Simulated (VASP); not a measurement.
# SiNi3 (Cmmm) in VASP: further runs

The runs below take SiNi3 through single point, with PBEsol.

Program: VASP 6.6.1. These are calculated values, not measurements. Logs are shortened: lines on timing, memory, paths and dates and some standing lists are left out, and cuts for length are marked.

### Step 1. The cell of the first run

It takes space group Cmmm (No. 65, orthorhombic). Conventional cell: a = 4.840 Å, b = 4.950 Å, c = 3.461 Å, α = 90.00°, β = 90.00°, γ = 90.00°. Si (site symmetry mmm) has 12 Ni at 2.42 to 2.48 Å within 3.2 Å. Ni (site symmetry 2/m) has 8 Ni at 2.42 to 2.48 Å and 4 Si at 2.45 Å within 3.2 Å. Within 3.2 Å of Ni (site symmetry mmm) lie 4 Si at 2.42 to 2.48 Å and 8 Ni at 2.45 Å.

### Step 2. Single point, PBEsol (strain +0.0225 x Voigt [0, 0, 0, 0, 1, 0])

INCAR

```
SYSTEM = SiNi3
ALGO = Fast
EDIFF = 1E-6
ENCUT = 520
GGA = PS
ISIF = 2
ISMEAR = 0
LASPH = .TRUE.
LCHARG = .FALSE.
LREAL = .FALSE.
LWAVE = .FALSE.
NBANDS = 25
NELM = 60
PREC = Accurate
SIGMA = 0.15
```

KPOINTS

```
k-points
0
G
  14 14 14
  0 0 0
```

POSCAR

```
SiNi3
1.0
    3.4612457436      0.0000000000      0.0389390146
    0.0000000000      3.4612457436      0.0000000000
    0.0389390146      0.0000000000      3.4612457436
Si Ni
1 3
Direct
    0.0000000000      0.0000000000      0.0000000000
    0.0000000000      0.5000000000      0.5000000000
    0.5000000000      0.0000000000      0.5000000000
    0.5000000000      0.5000000000      0.0000000000
```

Potentials or basis: VASP PAW PBE potentials, release 64 (Si, Ni).

On the command line:

```
$ cat potpaw_PBE.64/Si/POTCAR potpaw_PBE.64/Ni/POTCAR > POTCAR
$ mpirun -np 1 vasp_std > vasp.out
```

OUTCAR:

```text
SYSTEM = SiNi3
   EDIFF = 1E-6
   ENCUT = 520
   GGA = PS
   ISIF = 2
   ISMEAR = 0
   LASPH = .TRUE.
   LREAL = .FALSE.
   NELM = 60
   PREC = Accurate

 ion  position               nearest neighbor table
   1  0.000  0.000  0.000-   3 2.42   3 2.42   2 2.45   2 2.45   2 2.45   4 2.45   2 2.45   4 2.45
                             4 2.45   4 2.45   3 2.48   3 2.48
   2  0.000  0.500  0.500-   4 2.42   4 2.42   1 2.45   1 2.45   1 2.45   3 2.45   1 2.45   3 2.45
                             3 2.45   3 2.45   4 2.48   4 2.48
   3  0.500  0.000  0.500-   1 2.42   1 2.42   2 2.45   4 2.45   2 2.45   4 2.45   4 2.45   4 2.45
                             2 2.45   2 2.45   1 2.48   1 2.48
   4  0.500  0.500  0.000-   2 2.42   2 2.42   1 2.45   3 2.45   1 2.45   3 2.45   3 2.45   1 2.45
                             3 2.45   1 2.45   2 2.48   2 2.48

  LATTYP: Found a base centered orthorhombic cell.
 ALAT       =     4.8398725908
 B/A-ratio  =     1.0227560050
 C/A-ratio  =     0.7151522439

  Lattice vectors:

 A1 = (  -3.4612457436,   0.0000000000,  -0.0389390146)
 A2 = (   0.0389390146,   0.0000000000,   3.4612457436)
 A3 = (   0.0000000000,   3.4612457436,   0.0000000000)

Analysis of symmetry for initial positions (statically):
=====================================================================
 Subroutine PRICEL returns:
 Original cell was already a primitive cell.

 Routine SETGRP: Setting up the symmetry group for a
 base centered orthorhombic supercell.

 Subroutine GETGRP returns: Found  8 space group operations
 (whereof  8 operations were pure point group operations)
 out of a pool of  8 trial point group operations.

The static configuration has the point symmetry D_2h.

Analysis of symmetry for dynamics (positions and initial velocities):
=====================================================================
 Subroutine PRICEL returns:
 Original cell was already a primitive cell.

 Routine SETGRP: Setting up the symmetry group for a
 base centered orthorhombic supercell.

 Subroutine GETGRP returns: Found  8 space group operations
 (whereof  8 operations were pure point group operations)
 out of a pool of  8 trial point group operations.

The dynamic configuration has the point symmetry D_2h.

 Subroutine INISYM returns: Found  8 space group operations
 (whereof  8 operations are pure point group operations),
 and found     1 'primitive' translations

----------------------------------------------------------------------------------------

                                     Primitive cell

  volume of cell :      41.4612

  direct lattice vectors                    reciprocal lattice vectors
     3.461245744  0.000000000  0.038939015     0.288949890  0.000000000 -0.003250686
     0.000000000  3.461245744  0.000000000     0.000000000  0.288913320  0.000000000
     0.038939015  0.000000000  3.461245744    -0.003250686  0.000000000  0.288949890

  length of vectors
     3.461464769  3.461245744  3.461464769     0.288968175  0.288913320  0.288968175

  position of ions in fractional coordinates (direct lattice)
     0.000000000  0.000000000  0.000000000
     0.000000000  0.500000000  0.500000000
     0.500000000  0.000000000  0.500000000
     0.500000000  0.500000000  0.000000000

  ion indices of the primitive-cell ions
   primitive index   ion index
                 1           1
                 2           2
                 3           3
                 4           4

----------------------------------------------------------------------------------------

 KPOINTS: k-points

Automatic generation of k-mesh.
 Grid dimensions read from file:
 generate k-points for:   14   14   14

 Generating k-lattice:

  Cartesian coordinates                     Fractional coordinates (reciprocal lattice)
     0.020639278  0.000000000 -0.000232192     0.071428571  0.000000000  0.000000000
     0.000000000  0.020636666  0.000000000     0.000000000  0.071428571  0.000000000
    -0.000232192  0.000000000  0.020639278     0.000000000  0.000000000  0.071428571

  Length of vectors
     0.020640584  0.020636666  0.020640584

  Shift w.r.t. Gamma in fractional coordinates (k-lattice)
     0.000000000  0.000000000  0.000000000

 Subroutine IBZKPT returns following result:
 ===========================================

 Found    456 irreducible k-points:

 Following reciprocal coordinates:
            Coordinates               Weight
  0.000000  0.000000  0.000000      1.000000
  0.071429  0.000000 -0.000000      4.000000
  0.142857  0.000000  0.000000      4.000000
  0.214286  0.000000  0.000000      4.000000
  0.285714  0.000000  0.000000      4.000000
  0.357143  0.000000  0.000000      4.000000
[... 16 lines left out ...]
  0.428571  0.142857  0.000000      8.000000
  0.500000  0.142857  0.000000      4.000000
 [... further k-points ...]
   k-points           NKPTS =    456   k-points in BZ     NKDIM =    456   number of bands    NBANDS=     25
   number of dos      NEDOS =    301   number of ions     NIONS =      4
   total plane-waves  NPLWV =  21952
   dimension x,y,z NGX =    28 NGY =   28 NGZ =   28
   dimension x,y,z NGXF=    56 NGYF=   56 NGZF=   56
   ions per type =               1   3
   NGX,Y,Z   is equivalent  to a cutoff of  13.45, 13.45, 13.45 a.u.
   NGXF,Y,Z  is equivalent  to a cutoff of  26.90, 26.90, 26.90 a.u.
 SYSTEM =  SiNi3
   PREC   = accura    normal or accurate (medium, high low for compatibility)
   ISTART =      0    job   : 0-new  1-cont  2-samecut
   ICHARG =      2    charge: 1-file 2-atom 10-const
   ISPIN  =      1    spin polarized calculation?
   LNONCOLLINEAR =      F non collinear calculations
   LSORBIT =      F    spin-orbit coupling
   LASPH  =      T    aspherical Exc in radial PAW
   ENCUT  =  520.0 eV  38.22 Ry    6.18 a.u.   6.44  6.44  6.44*2*pi/ulx,y,z
   NELM   =     60;   NELMIN=  2; NELMDL= -5     # of ELM steps
   EDIFF  = 0.1E-05   stopping-criterion for ELM
   LREAL  =      F    real-space projection
   EDIFFG = 0.1E-04   stopping-criterion for IOM
   NSW    =      0    number of steps for IOM
   IBRION =     -1    ionic relax: 0-MD 1-quasi-New 2-CG
   NFREE  =      0    steps in history (QN), initial steepest desc. (CG)
   ISIF   =      2    stress and relaxation
   ISYM   =      2    0-nonsym 1-usesym 2-fastsym
   POTIM  = 0.5000    time-step for ionic-motion
   TEBEG  =    0.0;   TEEND  =   0.0 temperature during run
   PSTRESS=    0.0 pullay stress
   NELECT =      34.0000    total number of electrons
   NUPDOWN=      -1.0000    fix difference up-down
   EMIN   =  10.00;   EMAX   =-10.00  energy-range for DOS
   EFERMI =   0.00;   METHOD = LEGACY
   ISMEAR =     0;   SIGMA  =   0.15  broadening in eV -4-tet -1-fermi 0-gaus
   EFERMI_NEDOS =   21; number of points for ismear=-14 and -15
   IALGO  =     68    algorithm
   IMIX   =      4    mixing-type and parameters
     AMIX     =   0.40;   BMIX     =  1.00
     AMIX_MAG =   1.60;   BMIX_MAG =  1.00
  volume/ion in A,a.u.               =      10.37        69.95
  Fermi-wavevector in a.u.,A,eV,Ry     =   1.532335  2.895693 31.947163  2.348050
  Thomas-Fermi vector in A             =   2.639555
   LORBIT       =      0    0 simple, 1 ext, 2 COOP (PROOUT), +10 PAW based schemes
   GGA     = PS    functional components
   LHFCALC =     F    Hartree Fock is set to
   AEXX    =    0.0000 exact exchange contribution
   IVDW    =     0    specifies the selected vdW correction
   LEPSILON=     F    determine dielectric tensor
   LRPA    =     F    only Hartree local field effects (RPA)
 non-spin polarized calculation
 RMM-DIIS sequential band-by-band and
 Gauss-broadening in eV      SIGMA  =   0.15
  energy-cutoff  :      520.00
  volume of cell :       41.46
 maximum number of plane-waves:      1133
 NGX is ok and might be reduce to    28

 number of electron      33.9999968 magnetization

 Free energy of the ion-electron system (eV)
  ---------------------------------------------------
  ext. energy  EPLUGINS =         0.00000000
  ---------------------------------------------------
  free energy    TOTEN  =       -26.29342696 eV

  energy without entropy =      -26.27273715  energy(sigma->0) =      -26.28308205

 E-fermi :  11.1105     XC(G=0): -13.4554

 val. band max:       11.1045698594   @ k =   0.5000   0.3571   0.4286
 cond. band min:      11.1124755303   @ k =   0.4286   0.4286   0.3571
 fundamental gap:      0.0079056709
 Fermi energy:        11.1104989562

 k-point     1 :       0.0000    0.0000    0.0000
  band No.  band energies     occupation
      1      -1.1426      2.00000
      2       5.9604      2.00000
      3       6.7897      2.00000
      4       6.7912      2.00000
      5       7.3217      2.00000
      6       7.3332      2.00000
[... 17 lines left out ...]
     24      21.9308      0.00000
     25      22.1742      0.00000

 k-point     2 :       0.0714    0.0000   -0.0000
  band No.  band energies     occupation
      1      -1.0806      2.00000
      2       5.9772      2.00000
      3       6.7057      2.00000
      4       6.8348      2.00000
      5       7.3262      2.00000
      6       7.3296      2.00000
[... 17 lines left out ...]
     24      21.7363      0.00000
     25      22.0142      0.00000

 k-point     3 :       0.1429    0.0000    0.0000
  band No.  band energies     occupation
      1      -0.8963      2.00000
      2       5.9578      2.00000
      3       6.4954      2.00000
      4       6.9651      2.00000
      5       7.3161      2.00000
      6       7.3172      2.00000
[... 552 lines left out ...]
 k-point    23 :       0.4286    0.1429    0.0000
  band No.  band energies     occupation
      1       0.9692      2.00000
      2       3.6210      2.00000
      3       6.7439      2.00000
      4       7.0774      2.00000
      5       7.1120      2.00000
      6       7.8638      2.00000
[... 17 lines left out ...]
     24      20.1350      0.00000
     25      23.1191      0.00000

 k-point    24 :       0.5000    0.1429    0.0000
  band No.  band energies     occupation
      1       1.1979      2.00000
      2       3.3208      2.00000
      3       6.7705      2.00000
      4       7.0839      2.00000
      5       7.1196      2.00000
      6       7.8735      2.00000
[... 17 lines left out ...]
     24      20.0363      0.00000
     25      23.2433      0.00000

 [... further k-points ...]

------------------------ aborting loop because EDIFF is reached ----------------------------------------

  FORCE on cell =-STRESS in cart. coord.  units (eV):
  Direction    XX          YY          ZZ          XY          YZ          ZX
  --------------------------------------------------------------------------------------
  -------------------------------------------------------------------------------------
  Total        0.0385622     -0.0230540      0.0385622      0.0000000      0.0000000     -0.8582072
  in kB        1.4901484     -0.8908720      1.4901484      0.0000000      0.0000000    -33.1635037
  external PRESSURE =       0.6964750 kB  Pullay stress =       0.0000000 kB

 VOLUME and BASIS-vectors are now :
 -----------------------------------------------------------------------------
  energy-cutoff  :      520.00
  volume of cell :       41.46
      direct lattice vectors                 reciprocal lattice vectors
     3.461245744  0.000000000  0.038939015     0.288949890  0.000000000 -0.003250686
     0.000000000  3.461245744  0.000000000     0.000000000  0.288913320  0.000000000
     0.038939015  0.000000000  3.461245744    -0.003250686  0.000000000  0.288949890

 POSITION                                       TOTAL-FORCE (eV/Angst)
 -----------------------------------------------------------------------------------
      0.00000      0.00000      0.00000        -0.000000      0.000000     -0.000000
      0.01947      1.73062      1.73062        -0.000000      0.000000      0.000000
      1.75009      0.00000      1.75009         0.000000      0.000000     -0.000000
      1.73062      1.73062      0.01947         0.000000      0.000000     -0.000000
 -----------------------------------------------------------------------------------
    total drift:                                0.000000      0.000000      0.000000

  FREE ENERGIE OF THE ION-ELECTRON SYSTEM (eV)
  ---------------------------------------------------
  free  energy   TOTEN  =       -26.2934269572 eV

  energy  without entropy=      -26.2727371482  energy(sigma->0) =      -26.28308205
```

Wall time 14 min (1 thread of Intel Xeon 8259CL, shared host); peak memory 0.47 GiB.

What came out:

```
Free energy            : -26.2934 eV
Pressure               : 0.1 GPa
Band gap on the k mesh : zero (bands 17 and 18 overlap by 0.26 eV)
```

Caveat: the cell differs from its parent crystal (strain +0.0225 x Voigt [0, 0, 0, 0, 1, 0]); the PAW data sets were made with another functional, which shifts forces and pressure a little.

### Step 3. Single point, PBEsol (strain +0.0075 x Voigt [0, 0, 0, 0, 1, 0])

INCAR

```
PREC = Accurate
ENCUT = 520
EDIFF = 1E-6
ISMEAR = 0
SIGMA = 0.15
LREAL = False
LASPH = True
NELM = 100
ALGO = Fast
ISIF = 2
LWAVE = False
LCHARG = False
GGA = PS
NBANDS = 25
```

KPOINTS

```
Automatic mesh
0
Gamma
  14 14 14
```

POSCAR, as its differences from that of step 2:

```diff
@@ -2,5 +2,5 @@
 1.0
-    3.4612457436      0.0000000000      0.0389390146
+    3.4612457436      0.0000000000      0.0129796715
     0.0000000000      3.4612457436      0.0000000000
-    0.0389390146      0.0000000000      3.4612457436
+    0.0129796715      0.0000000000      3.4612457436
 Si Ni
```

Potentials or basis: VASP PAW PBE potentials, release 64 (Si, Ni).

On the command line:

```
$ cat potpaw_PBE.64/Si/POTCAR potpaw_PBE.64/Ni/POTCAR > POTCAR
$ mpirun -np 1 vasp_std > vasp.out
```

Run time: 14 min. Hardware: 1 thread of Intel Xeon 8259CL, shared host; peak memory 0.48 GiB.

It converged, with:

```yaml
Free_energy: -26.3020 eV
Pressure: 0.3 GPa
Band_gap_on_the_k_mesh: zero (bands 17 and 18 overlap by 0.25 eV)
```

Stress tensor (GPa, compression positive):
```
 0.29  0.00 -1.10
 0.00  0.27  0.00
-1.10  0.00  0.29
```

Levels at points of the mesh, in eV from the Fermi level:
| k point | band 15 | band 16 | band 17 | band 18 | band 19 | band 20 |
| --- | --- | --- | --- | --- | --- | --- |
| (0.00, 0.00, 0.00) | -0.66 | -0.32 | 0.02 | 0.02 | 0.02 | 5.19 |
| (0.50, 0.00, 0.00) | -1.22 | -0.59 | 0.02 | 3.76 | 3.76 | 5.29 |
| (0.00, 0.50, 0.00) | -1.22 | -0.59 | 0.02 | 3.73 | 3.79 | 5.30 |
| (0.50, 0.50, 0.00) | -1.19 | -1.09 | -1.02 | 0.68 | 0.68 | 5.85 |
| (0.50, 0.00, 0.50) | -1.19 | -1.09 | -1.02 | 0.65 | 0.71 | 5.85 |
| (0.50, 0.50, 0.50) | -1.33 | -0.53 | -0.24 | -0.23 | -0.22 | 1.39 |

Caveat: the cell differs from its parent crystal (strain +0.0075 x Voigt [0, 0, 0, 0, 1, 0]); the PAW data sets were made with another functional, which shifts forces and pressure a little.
